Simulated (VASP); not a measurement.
# Sr (P6_3/mmc) in VASP: single point with r2SCAN

Aim: the single point of Sr with r2SCAN.

Everything below comes from runs of VASP 6.6.1. Logs are shortened: lines on timing, memory, paths and dates and some standing lists are left out, and cuts for length are marked.

## (1) The cell of the first run

Symmetry: P6_3/mmc, No. 194, hexagonal system. The conventional cell has a = 4.306 Å, b = 4.306 Å, c = 7.115 Å, α = 90.00°, β = 90.00°, γ = 120.00°. Within 5.6 Å of Sr (site symmetry -6m2) lie 12 Sr at 4.31 to 4.34 Å.

This isn't the form of Sr at room conditions, which is fcc.

## (2) Single point, r2SCAN

Input file POSCAR:

```
Sr
1.0
    4.3064396012      0.0000000000      0.0000000000
   -2.1532198006      3.7294860945      0.0000000000
    0.0000000000      0.0000000000      7.1152323868
Sr
2
Direct
    0.3333333333      0.6666666667      0.2500000000
    0.6666666667      0.3333333333      0.7500000000
```

Input file INCAR.step1:

```
PREC = Accurate ; ENCUT = 520
ISMEAR = 0 ; SIGMA = 0.1
LREAL = F ; LASPH = T
NELM = 80 ; NBANDS = 17
GGA = PE ; ALGO = Normal
EDIFF = 1E-4 ; LWAVE = T
LCHARG = F
```

Input file INCAR.step2:

```
PREC = Accurate ; ENCUT = 520
EDIFF = 1E-6 ; ISMEAR = 0
SIGMA = 0.1 ; LREAL = F
LASPH = T ; NELM = 80
ALGO = Normal ; ISIF = 2
LWAVE = F ; LCHARG = T
METAGGA = R2SCAN ; LMIXTAU = T
LELF = T ; LVHAR = T
NBANDS = 17 ; ISTART = 1
```

Input file KPOINTS:

```
regular mesh
0
Gamma
  12 12 6
```

Potentials or basis: VASP PAW PBE potentials, release 64 (Sr_sv).

Launch:

```console
$ cat potpaw_PBE.64/Sr_sv/POTCAR > POTCAR
$ cp INCAR.step1 INCAR
$ mpirun -np 1 vasp_std > vasp.out
$ cp INCAR.step2 INCAR
$ mpirun -np 1 vasp_std > vasp.out
```

OUTCAR:

```text
PREC = Accurate
   ENCUT = 520
   EDIFF = 1E-6
   ISMEAR = 0
   LREAL = F
   LASPH = T
   NELM = 80
   ISIF = 2
   METAGGA = R2SCAN
   ISTART = 1

 ion  position               nearest neighbor table
   1  0.333  0.667  0.250-   2 4.34   2 4.34   2 4.34   2 4.34   2 4.34   2 4.34
   2  0.667  0.333  0.750-   1 4.34   1 4.34   1 4.34   1 4.34   1 4.34   1 4.34

  LATTYP: Found a hexagonal cell.
 ALAT       =     4.3064396012
 C/A-ratio  =     1.6522308556

  Lattice vectors:

 A1 = (   4.3064396012,   0.0000000000,   0.0000000000)
 A2 = (  -2.1532198006,   3.7294860945,   0.0000000000)
 A3 = (   0.0000000000,   0.0000000000,   7.1152323868)

Analysis of symmetry for initial positions (statically):
=====================================================================
 Subroutine PRICEL returns:
 Original cell was already a primitive cell.

 Routine SETGRP: Setting up the symmetry group for a
 hexagonal supercell.

 Subroutine GETGRP returns: Found 24 space group operations
 (whereof 12 operations were pure point group operations)
 out of a pool of 24 trial point group operations.

The static configuration has the point symmetry D_3d.
 The point group associated with its full space group is D_6h.

Analysis of symmetry for dynamics (positions and initial velocities):
=====================================================================
 Subroutine PRICEL returns:
 Original cell was already a primitive cell.

 Routine SETGRP: Setting up the symmetry group for a
 hexagonal supercell.

 Subroutine GETGRP returns: Found 24 space group operations
 (whereof 12 operations were pure point group operations)
 out of a pool of 24 trial point group operations.

The dynamic configuration has the point symmetry D_3d.
 The point group associated with its full space group is D_6h.

 Subroutine INISYM returns: Found 24 space group operations
 (whereof 12 operations are pure point group operations),
 and found     1 'primitive' translations

----------------------------------------------------------------------------------------

                                     Primitive cell

  volume of cell :     114.2764

  direct lattice vectors                    reciprocal lattice vectors
     4.306439601  0.000000000  0.000000000     0.232210386  0.134066729  0.000000000
    -2.153219801  3.729486094  0.000000000     0.000000000  0.268133457  0.000000000
     0.000000000  0.000000000  7.115232387     0.000000000  0.000000000  0.140543547

  length of vectors
     4.306439601  4.306439601  7.115232387     0.268133457  0.268133457  0.140543547

  position of ions in fractional coordinates (direct lattice)
     0.333333333  0.666666667  0.250000000
     0.666666667  0.333333333  0.750000000

  ion indices of the primitive-cell ions
   primitive index   ion index
                 1           1
                 2           2

----------------------------------------------------------------------------------------

 KPOINTS: regular mesh

Automatic generation of k-mesh.
 Grid dimensions read from file:
 generate k-points for:   12   12    6

 Generating k-lattice:

  Cartesian coordinates                     Fractional coordinates (reciprocal lattice)
     0.019350865  0.011172227  0.000000000     0.083333333  0.000000000  0.000000000
     0.000000000  0.022344455  0.000000000     0.000000000  0.083333333  0.000000000
     0.000000000  0.000000000  0.023423925     0.000000000  0.000000000  0.166666667

  Length of vectors
     0.022344455  0.022344455  0.023423925

  Shift w.r.t. Gamma in fractional coordinates (k-lattice)
     0.000000000  0.000000000  0.000000000

 Subroutine IBZKPT returns following result:
 ===========================================

 Found     76 irreducible k-points:

 Following reciprocal coordinates:
            Coordinates               Weight
  0.000000  0.000000  0.000000      1.000000
  0.083333 -0.000000  0.000000      6.000000
  0.166667  0.000000  0.000000      6.000000
  0.250000  0.000000  0.000000      6.000000
  0.333333  0.000000  0.000000      6.000000
  0.416667  0.000000  0.000000      6.000000
[... 16 lines left out ...]
  0.250000  0.000000  0.166667     12.000000
  0.333333  0.000000  0.166667     12.000000
 [... further k-points ...]
   k-points           NKPTS =     76   k-points in BZ     NKDIM =     76   number of bands    NBANDS=     17
   number of dos      NEDOS =    301   number of ions     NIONS =      2
   total plane-waves  NPLWV =  55296
   dimension x,y,z NGX =    32 NGY =   32 NGZ =   54
   dimension x,y,z NGXF=    64 NGYF=   64 NGZF=  108
   ions per type =               2
   NGX,Y,Z   is equivalent  to a cutoff of  12.35, 12.35, 12.62 a.u.
   NGXF,Y,Z  is equivalent  to a cutoff of  24.71, 24.71, 25.23 a.u.
 SYSTEM =  unknown system
   PREC   = accura    normal or accurate (medium, high low for compatibility)
   ISTART =      1    job   : 0-new  1-cont  2-samecut
   ICHARG =      0    charge: 1-file 2-atom 10-const
   ISPIN  =      1    spin polarized calculation?
   LNONCOLLINEAR =      F non collinear calculations
   LSORBIT =      F    spin-orbit coupling
   LASPH  =      T    aspherical Exc in radial PAW
   ENCUT  =  520.0 eV  38.22 Ry    6.18 a.u.   8.01  8.01 13.23*2*pi/ulx,y,z
   NELM   =     80;   NELMIN=  2; NELMDL=  0     # of ELM steps
   EDIFF  = 0.1E-05   stopping-criterion for ELM
   LREAL  =      F    real-space projection
   EDIFFG = 0.1E-04   stopping-criterion for IOM
   NSW    =      0    number of steps for IOM
   IBRION =     -1    ionic relax: 0-MD 1-quasi-New 2-CG
   NFREE  =      0    steps in history (QN), initial steepest desc. (CG)
   ISIF   =      2    stress and relaxation
   ISYM   =      2    0-nonsym 1-usesym 2-fastsym
   POTIM  = 0.5000    time-step for ionic-motion
   TEBEG  =    0.0;   TEEND  =   0.0 temperature during run
   PSTRESS=    0.0 pullay stress
   NELECT =      20.0000    total number of electrons
   NUPDOWN=      -1.0000    fix difference up-down
   EMIN   =  10.00;   EMAX   =-10.00  energy-range for DOS
   EFERMI =   0.00;   METHOD = LEGACY
   ISMEAR =     0;   SIGMA  =   0.10  broadening in eV -4-tet -1-fermi 0-gaus
   EFERMI_NEDOS =   21; number of points for ismear=-14 and -15
   IALGO  =     38    algorithm
   IMIX   =      4    mixing-type and parameters
     AMIX     =   0.40;   BMIX     =  1.00
     AMIX_MAG =   1.60;   BMIX_MAG =  1.00
  volume/ion in A,a.u.               =      57.14       385.59
  Fermi-wavevector in a.u.,A,eV,Ry     =   0.915727  1.730473 11.409246  0.838556
  Thomas-Fermi vector in A             =   2.040501
   LORBIT       =      0    0 simple, 1 ext, 2 COOP (PROOUT), +10 PAW based schemes
   METAGGA = R2SCAN    functional components
   LHFCALC =     F    Hartree Fock is set to
   AEXX    =    0.0000 exact exchange contribution
   IVDW    =     0    specifies the selected vdW correction
   LEPSILON=     F    determine dielectric tensor
   LRPA    =     F    only Hartree local field effects (RPA)
 non-spin polarized calculation
 Gauss-broadening in eV      SIGMA  =   0.10
  energy-cutoff  :      520.00
  volume of cell :      114.28
 maximum number of plane-waves:      3114
   NGX = 17   NGY = 17   NGZ = 27

 number of electron      20.0000000 magnetization

 Free energy of the ion-electron system (eV)
  ---------------------------------------------------
  ext. energy  EPLUGINS =         0.00000000
  ---------------------------------------------------
  free energy    TOTEN  =       -30.19735814 eV

  energy without entropy =      -30.18707562  energy(sigma->0) =      -30.19221688

 E-fermi :   1.5053     XC(G=0):  -7.6741

 val. band max:        1.4947418598   @ k =   0.2500   0.0833   0.0000
 cond. band min:       1.5070430263   @ k =   0.3333   0.1667   0.0000
 fundamental gap:      0.0123011665
 Fermi energy:         1.5052544192

 k-point     1 :       0.0000    0.0000    0.0000
  band No.  band energies     occupation
      1     -36.6161      2.00000
      2     -36.6041      2.00000
      3     -18.0478      2.00000
      4     -17.9062      2.00000
      5     -17.9062      2.00000
      6     -17.8834      2.00000
[... 9 lines left out ...]
     16       4.5041      0.00000
     17       5.0799      0.00000

 k-point     2 :       0.0833   -0.0000    0.0000
  band No.  band energies     occupation
      1     -36.6154      2.00000
      2     -36.6037      2.00000
      3     -18.0438      2.00000
      4     -17.9157      2.00000
      5     -17.9092      2.00000
      6     -17.8933      2.00000
[... 9 lines left out ...]
     16       4.6009      0.00000
     17       4.8705      0.00000

 k-point     3 :       0.1667    0.0000    0.0000
  band No.  band energies     occupation
      1     -36.6132      2.00000
      2     -36.6026      2.00000
      3     -18.0324      2.00000
      4     -17.9417      2.00000
      5     -17.9197      2.00000
      6     -17.9170      2.00000
[... 9 lines left out ...]
     16       4.5209      0.00000
     17       4.6972      0.00000

 k-point     4 :       0.2500    0.0000    0.0000
  band No.  band energies     occupation
      1     -36.6101      2.00000
      2     -36.6012      2.00000
      3     -18.0154      2.00000
      4     -17.9775      2.00000
      5     -17.9549      2.00000
      6     -17.9274      2.00000
[... 9 lines left out ...]
     16       4.8562      0.00000
     17       4.8838      0.00000

 k-point     5 :       0.3333    0.0000    0.0000
  band No.  band energies     occupation
      1     -36.6069      2.00000
      2     -36.6000      2.00000
      3     -18.0134      2.00000
      4     -17.9957      2.00000
      5     -17.9892      2.00000
      6     -17.9376      2.00000
[... 9 lines left out ...]
     16       5.2745      0.00000
     17       5.4685      0.00000

 k-point     6 :       0.4167    0.0000    0.0000
  band No.  band energies     occupation
      1     -36.6043      2.00000
      2     -36.5993      2.00000
      3     -18.0398      2.00000
      4     -18.0138      2.00000
      5     -17.9775      2.00000
      6     -17.9449      2.00000
[... 9 lines left out ...]
     16       5.7246      0.00000
     17       6.1741      0.00000

 k-point     7 :       0.5000    0.0000    0.0000
  band No.  band energies     occupation
      1     -36.6032      2.00000
      2     -36.5992      2.00000
      3     -18.0494      2.00000
      4     -18.0227      2.00000
      5     -17.9691      2.00000
      6     -17.9475      2.00000
[... 9 lines left out ...]
     16       6.0274      0.00000
     17       6.7386      0.00000

 k-point     8 :       0.0833    0.0833    0.0000
  band No.  band energies     occupation
      1     -36.6139      2.00000
      2     -36.6029      2.00000
      3     -18.0361      2.00000
      4     -17.9318      2.00000
      5     -17.9198      2.00000
      6     -17.9065      2.00000
[... 9 lines left out ...]
     16       4.5492      0.00000
     17       4.7822      0.00000
[... 203 lines left out ...]
      1     -36.6001      2.00000
      2     -36.6001      2.00000
      3     -18.0178      2.00000
      4     -17.9942      2.00000
      5     -17.9942      2.00000
      6     -17.9676      2.00000
[... 9 lines left out ...]
     16       5.5001      0.00000
     17       5.5001      0.00000

 k-point    20 :       0.0000    0.0000    0.1667
  band No.  band energies     occupation
      1     -36.6153      2.00000
      2     -36.6049      2.00000
      3     -18.0364      2.00000
      4     -17.9047      2.00000
      5     -17.9047      2.00000
      6     -17.8857      2.00000
[... 9 lines left out ...]
     16       4.4187      0.00000
     17       5.2361      0.00000

 k-point    21 :       0.0833   -0.0000    0.1667
  band No.  band energies     occupation
      1     -36.6146      2.00000
      2     -36.6044      2.00000
      3     -18.0331      2.00000
      4     -17.9139      2.00000
      5     -17.9076      2.00000
      6     -17.8983      2.00000
[... 9 lines left out ...]
     16       4.4968      0.00000
     17       5.1081      0.00000

 k-point    22 :       0.1667    0.0000    0.1667
  band No.  band energies     occupation
      1     -36.6125      2.00000
      2     -36.6033      2.00000
      3     -18.0241      2.00000
      4     -17.9388      2.00000
      5     -17.9251      2.00000
      6     -17.9152      2.00000
[... 9 lines left out ...]
     16       4.6542      0.00000
     17       4.9199      0.00000

 k-point    23 :       0.2500    0.0000    0.1667
  band No.  band energies     occupation
      1     -36.6095      2.00000
      2     -36.6018      2.00000
      3     -18.0141      2.00000
      4     -17.9703      2.00000
      5     -17.9592      2.00000
      6     -17.9253      2.00000
[... 9 lines left out ...]
     16       4.8857      0.00000
     17       4.9910      0.00000

 k-point    24 :       0.3333    0.0000    0.1667
  band No.  band energies     occupation
      1     -36.6064      2.00000
      2     -36.6004      2.00000
      3     -18.0232      2.00000
      4     -17.9971      2.00000
      5     -17.9759      2.00000
      6     -17.9352      2.00000
[... 9 lines left out ...]
     16       5.2839      0.00000
     17       5.3788      0.00000

 [... further k-points ...]

------------------------ aborting loop because EDIFF is reached ----------------------------------------

  FORCE on cell =-STRESS in cart. coord.  units (eV):
  Direction    XX          YY          ZZ          XY          YZ          ZX
  --------------------------------------------------------------------------------------
  -------------------------------------------------------------------------------------
  Total        0.0082891      0.0082891      0.0163737      0.0000000      0.0000000     -0.0000000
  in kB        0.1162154      0.1162154      0.2295624      0.0000000      0.0000000     -0.0000000
  external PRESSURE =       0.1539977 kB  Pullay stress =       0.0000000 kB

 VOLUME and BASIS-vectors are now :
 -----------------------------------------------------------------------------
  energy-cutoff  :      520.00
  volume of cell :      114.28
      direct lattice vectors                 reciprocal lattice vectors
     4.306439601  0.000000000  0.000000000     0.232210386  0.134066729  0.000000000
    -2.153219801  3.729486094  0.000000000     0.000000000  0.268133457  0.000000000
     0.000000000  0.000000000  7.115232387     0.000000000  0.000000000  0.140543547

 POSITION                                       TOTAL-FORCE (eV/Angst)
 -----------------------------------------------------------------------------------
     -0.00000      2.48632      1.77881         0.000000      0.000000      0.000000
      2.15322      1.24316      5.33642        -0.000000      0.000000      0.000000
 -----------------------------------------------------------------------------------
    total drift:                                0.000000     -0.000000      0.000000

  FREE ENERGIE OF THE ION-ELECTRON SYSTEM (eV)
  ---------------------------------------------------
  free  energy   TOTEN  =       -30.1973581441 eV

  energy  without entropy=      -30.1870756183  energy(sigma->0) =      -30.19221688
```

Run time: 7.5 min. Hardware: 1 thread of Intel Xeon 8259CL, shared host; peak memory 0.32 GiB.

Results:

```yaml
Free_energy: -30.1974 eV
Pressure: 0.0 GPa
Band_gap_on_the_k_mesh: zero (bands 10 and 11 overlap by 0.38 eV)
```

Levels at points of the mesh, in eV from the Fermi level:
| k point | band 7 | band 8 | band 9 | band 10 | band 11 | band 12 | band 13 | band 14 |
| --- | --- | --- | --- | --- | --- | --- | --- | --- |
| (0.00, 0.00, 0.00) | -19.39 | -19.38 | -3.81 | -1.12 | -0.16 | 2.53 | 2.58 | 2.58 |
| (0.50, 0.00, 0.00) | -19.42 | -19.41 | -1.10 | -0.62 | 0.13 | 0.33 | 1.36 | 1.97 |
| (0.00, 0.00, 0.50) | -19.40 | -19.40 | -2.86 | -2.86 | 1.38 | 1.38 | 2.59 | 2.59 |
| (0.50, 0.00, 0.50) | -19.43 | -19.43 | -0.76 | -0.76 | 0.15 | 0.15 | 1.48 | 1.48 |

Caveat: the PAW data sets were made with another functional, which shifts forces and pressure a little.
